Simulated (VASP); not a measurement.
# Ni (Im-3m) in VASP: a series of runs, part 2 of 2

VASP 6.6.1. The steps go on from the part before.

### Step 4. Relaxation of cell and atoms, PBE, collinear spin, ferromagnetic start

This run uses another cell than the first one, of 10.60 Å³/atom.

File INCAR:

```
SYSTEM = Ni
ALGO = Normal ; EDIFF = 1E-7
EDIFFG = -0.005 ; ENCUT = 600
GGA = PE ; IBRION = 2
ISIF = 3 ; ISMEAR = 0
ISPIN = 2 ; LASPH = .TRUE.
LCHARG = .FALSE. ; LMAXMIX = 4
LORBIT = 11 ; LREAL = .FALSE.
LWAVE = .FALSE. ; MAGMOM = 0.59
NELM = 150 ; NSW = 100
PREC = Accurate ; SIGMA = 0.1
```

File KPOINTS:

```
k-points
0
G
  22 22 22
  0 0 0
```

File POSCAR:

```
Ni
1.0
   -1.3837154700      1.3837154700      1.3837154700
    1.3837154700     -1.3837154700      1.3837154700
    1.3837154700      1.3837154700     -1.3837154700
Ni
1
Direct
    0.0000000000      0.0000000000      0.0000000000
```

Potentials or basis: VASP PAW PBE potentials, release 64 (Ni).

On the command line:

```bash
$ cat potpaw_PBE.64/Ni/POTCAR > POTCAR
$ mpirun -np 1 vasp_std > vasp.out
```

OUTCAR:

```text
SYSTEM = Ni
   EDIFF = 1E-7
   EDIFFG = -0.005
   ENCUT = 600
   GGA = PE
   IBRION = 2
   ISIF = 3
   ISMEAR = 0
   ISPIN = 2
   LASPH = .TRUE.
   LORBIT = 11
   LREAL = .FALSE.
   NELM = 150
   NSW = 100
   PREC = Accurate

 ion  position               nearest neighbor table
   1  0.000  0.000  0.000-

  LATTYP: Found a body centered cubic cell.
 ALAT       =     2.7674309400

  Lattice vectors:

 A1 = (  -1.3837154700,   1.3837154700,   1.3837154700)
 A2 = (   1.3837154700,  -1.3837154700,   1.3837154700)
 A3 = (   1.3837154700,   1.3837154700,  -1.3837154700)

Analysis of symmetry for initial positions (statically):
=====================================================================
 Subroutine PRICEL returns:
 Original cell was already a primitive cell.

 Routine SETGRP: Setting up the symmetry group for a
 body centered cubic supercell.

 Subroutine GETGRP returns: Found 48 space group operations
 (whereof 48 operations were pure point group operations)
 out of a pool of 48 trial point group operations.
[... 266 lines left out ...]
  band No.  band energies     occupation
      1       0.3034      1.00000
      2       6.8684      1.00000
      3       6.8684      1.00000
      4       6.8684      1.00000
      5       8.2731      1.00000
      6       8.2731      1.00000
      7      35.5023      0.00000
      8      35.5023      0.00000
      9      35.5023      0.00000
[... 265 lines left out ...]
 k-point    24 :       0.1364    0.0909    0.0000
  band No.  band energies     occupation
      1       1.8478      1.00000
      2       6.6027      1.00000
      3       6.7070      1.00000
      4       7.5914      1.00000
      5       8.0257      1.00000
      6       8.3357      1.00000
      7      28.3841      0.00000
      8      30.1247      0.00000
      9      33.6040      0.00000

 [... further k-points ...]

 spin component 2

 k-point     1 :       0.0000    0.0000    0.0000
  band No.  band energies     occupation
      1       0.2883      1.00000
      2       7.5343      1.00000
      3       7.5343      1.00000
      4       7.5343      1.00000
      5       8.7403      1.00000
      6       8.7403      1.00000
      7      35.4012      0.00000
      8      35.4012      0.00000
      9      35.4012      0.00000
[... 304 lines left out ...]
  FREE ENERGIE OF THE ION-ELECTRON SYSTEM (eV)
  ---------------------------------------------------
  free  energy   TOTEN  =        -5.3798188798 eV

  energy  without entropy=       -5.3728335680  energy(sigma->0) =       -5.37632622

 reached required accuracy - stopping structural energy minimisation

 total charge

# of ion       s       p       d       tot
------------------------------------------
    1        0.488   0.481   8.332   9.300

 magnetization (x)

# of ion       s       p       d       tot
------------------------------------------
    1       -0.004  -0.016   0.573   0.552
```

OSZICAR:

```text
N       E                     dE             d eps       ncg     rms          rms(c)
DAV:   1     0.254893070236E+02    0.25489E+02   -0.53639E+03 12048   0.161E+03
DAV:   2    -0.588476557050E+01   -0.31374E+02   -0.30399E+02 11988   0.177E+02
[... 31 lines left out ...]
DAV:   5    -0.537979822034E+01    0.60362E-03   -0.10443E-03 16635   0.256E-01    0.797E-02
DAV:   6    -0.537982491337E+01   -0.26693E-04   -0.40452E-05 12696   0.816E-02    0.389E-02
DAV:   7    -0.537981920996E+01    0.57034E-05   -0.86869E-06 14955   0.409E-02    0.566E-03
DAV:   8    -0.537981900761E+01    0.20235E-06   -0.11232E-07  7403   0.567E-03    0.150E-03
DAV:   9    -0.537981883871E+01    0.16890E-06   -0.47169E-08  5931   0.184E-03    0.846E-04
DAV:  10    -0.537981887983E+01   -0.41122E-07   -0.86165E-09  5919   0.106E-03
   3 F= -.53798189E+01 E0= -.53763262E+01  d E =-.800345E-02  mag=     0.5434
```

CONTCAR:

```text
Ni
   1.00000000000000
    -1.3998086425699048    1.3998086425699048    1.3998086425699048
     1.3998086425699048   -1.3998086425699048    1.3998086425699048
     1.3998086425699048    1.3998086425699048   -1.3998086425699048
  Ni
     1
Direct
     0.0000000000000000    0.0000000000000000    0.0000000000000000

  0.00000000E+00  0.00000000E+00  0.00000000E+00
```

Run time: 1.7 min. Hardware: 1 thread of AMD EPYC 9R45 (Zen 5), shared host; peak memory 0.16 GiB.

What came out:

| Property | Result |
| --- | --- |
| Free energy | -5.3798 eV |
| Relaxed volume | 10.97 Å³/atom |
| Relaxed cell | a = 2.425 Å, b = 2.425 Å, c = 2.425 Å, α = 109.47°, β = 109.47°, γ = 109.47° |
| Space group after relaxing (to 0.1 Å) | Im-3m (No. 229) |
| Energy gained by relaxing | 8.0 meV/atom |
| Ionic steps | 3 |
| Pressure after relaxing | 0.0 GPa |
| Net moment | 0.54 μB per cell |
| Site moments | Ni +0.55 μB |
| Valence electrons inside the program's atomic spheres | Ni 9.30 |

The path:
```
step  energy change (eV)  largest force (eV/Å)  pressure (GPa)  volume (Å³)
   1              0.0000                0.0000            7.14        10.60
   2             -0.0012                0.0000           -5.73        11.34
   3             -0.0080                0.0000            0.00        10.97
```

Final structure:
```
CELL_PARAMETERS angstrom
-1.39981 1.39981 1.39981
1.39981 -1.39981 1.39981
1.39981 1.39981 -1.39981
ATOMIC_POSITIONS crystal
Ni 0.00000 0.00000 0.00000
```

Levels at points of the mesh, in eV from the Fermi level:
Spin up:
```csv
k point,band 1,band 2,band 3,band 4,band 5,band 6,band 7,band 8,band 9
"(0.00, 0.00, 0.00)",-8.82,-2.25,-2.25,-2.25,-0.85,-0.85,26.38,26.38,26.38
"(0.50, 0.00, 0.00)",-4.54,-3.15,-0.93,-0.70,-0.04,0.30,6.44,19.05,19.93
"(0.50, 0.50, 0.50)",-4.10,-4.10,-0.26,-0.26,-0.26,9.75,9.75,9.75,15.61
```
Spin down:
| k point | band 1 | band 2 | band 3 | band 4 | band 5 | band 6 | band 7 | band 8 | band 9 |
| --- | --- | --- | --- | --- | --- | --- | --- | --- | --- |
| (0.00, 0.00, 0.00) | -8.83 | -1.59 | -1.59 | -1.59 | -0.38 | -0.38 | 26.28 | 26.28 | 26.28 |
| (0.50, 0.00, 0.00) | -4.19 | -2.55 | -0.39 | -0.22 | 0.27 | 0.72 | 6.78 | 18.98 | 20.03 |
| (0.50, 0.50, 0.50) | -3.79 | -3.79 | 0.49 | 0.49 | 0.49 | 9.78 | 9.78 | 9.78 | 15.70 |

### Step 5. Single point, PBE, collinear spin, ferromagnetic start

This run uses another cell than the first one, of 10.60 Å³/atom.

File INCAR:

```
PREC     = Accurate       # precision mode
ENCUT    = 690            # plane-wave cutoff, eV
EDIFF    = 1E-6           # SCF threshold, eV
ISMEAR   = 0              # smearing method
SIGMA    = 0.1            # smearing width, eV
LREAL    = False          # projectors in reciprocal space
LASPH    = True           # aspherical terms in the spheres
NELM     = 200            # most SCF steps
ALGO     = Normal         # electronic algorithm
ISIF     = 2              # what is computed and relaxed
LWAVE    = False          # write WAVECAR
LCHARG   = True           # write CHGCAR
ISPIN    = 2              # spin polarisation
MAGMOM   = 2              # initial moments
LORBIT   = 11             # projections on sites
LMAXMIX  = 4              # l up to which the mixer works
GGA      = PE             # functional
LELF     = True           # ELF
LVHAR    = True         
NBANDS   = 19             # bands
GGA_COMPAT= False
```

File KPOINTS:

```
Automatic mesh
0
Gamma
  10 10 10
```

POSCAR is that of step 4.

Potentials or basis: VASP PAW PBE potentials, release 64 (Ni_sv_GW).

On the command line:

```bash
$ cat potpaw_PBE.64/Ni_sv_GW/POTCAR > POTCAR
$ mpirun -np 1 vasp_std > vasp.out
```

Wall time 38 s (1 thread of Intel Xeon Platinum 8259CL at 2.50GHz (Skylake/Cascade Lake), shared host); peak memory 0.17 GiB.

Results (log left out):

* Free energy: -6.3145 eV
* Pressure: 6.5 GPa
* Net moment: 0.50 μB per cell
* Site moments: Ni +0.53 μB
* Valence electrons inside the program's atomic spheres: Ni 16.38

Levels at points of the mesh, in eV from the Fermi level:
Spin up:
| k point | band 5 | band 6 | band 7 | band 8 | band 9 | band 10 | band 11 | band 12 | band 13 | band 14 |
| --- | --- | --- | --- | --- | --- | --- | --- | --- | --- | --- |
| (0.00, 0.00, 0.00) | -9.17 | -2.34 | -2.34 | -2.34 | -0.84 | -0.84 | 26.47 | 26.47 | 26.47 | 31.48 |
| (0.50, 0.00, 0.00) | -4.78 | -3.30 | -0.93 | -0.68 | 0.02 | 0.16 | 6.66 | 19.20 | 20.35 | 23.90 |
| (0.50, 0.50, 0.50) | -4.33 | -4.33 | -0.21 | -0.21 | -0.21 | 9.87 | 9.87 | 9.87 | 15.84 | 15.84 |
Spin down:
| k point | band 7 | band 8 | band 9 | band 10 | band 11 | band 12 |
| --- | --- | --- | --- | --- | --- | --- |
| (0.00, 0.00, 0.00) | -1.70 | -1.70 | -0.42 | -0.42 | 26.38 | 26.38 |
| (0.50, 0.00, 0.00) | -0.43 | -0.25 | 0.13 | 0.75 | 6.99 | 19.14 |
| (0.50, 0.50, 0.50) | 0.51 | 0.51 | 0.51 | 9.89 | 9.89 | 9.89 |

Caveat: the cell stands under pressure.

### Step 6. The runs side by side

| task | potentials or basis | cell | k mesh | cutoff (eV) | gap on the mesh (eV) | pressure (GPa) | moment (μB) |
| --- | --- | --- | --- | --- | --- | --- | --- |
| single point | VASP PAW PBE potentials, release 64 (Ni) | a = 2.425 Å, angles 109.5°, 1 atom | 22 × 22 × 22 | 520 | none | -0.2 | 0.54 |
| relaxation of cell and atoms | VASP PAW PBE potentials, release 64 (Ni) | relaxed from a = 2.397 Å, angles 109.5°, 1 atom | 22 × 22 × 22 | 600 | none | 0.0 | 0.54 |
| single point | VASP PAW PBE potentials, release 64 (Ni_sv_GW) | a = 2.397 Å, angles 109.5°, 1 atom | 10 × 10 × 10 | 690 | none | 6.5 | 0.50 |

Alike in all rows: level PBE; spin collinear, ferromagnetic start; smearing gaussian 0.1 eV.

Caveats: the cell stands under pressure (at least some runs).

Absolute energies hang on the potentials; compare differences alone.
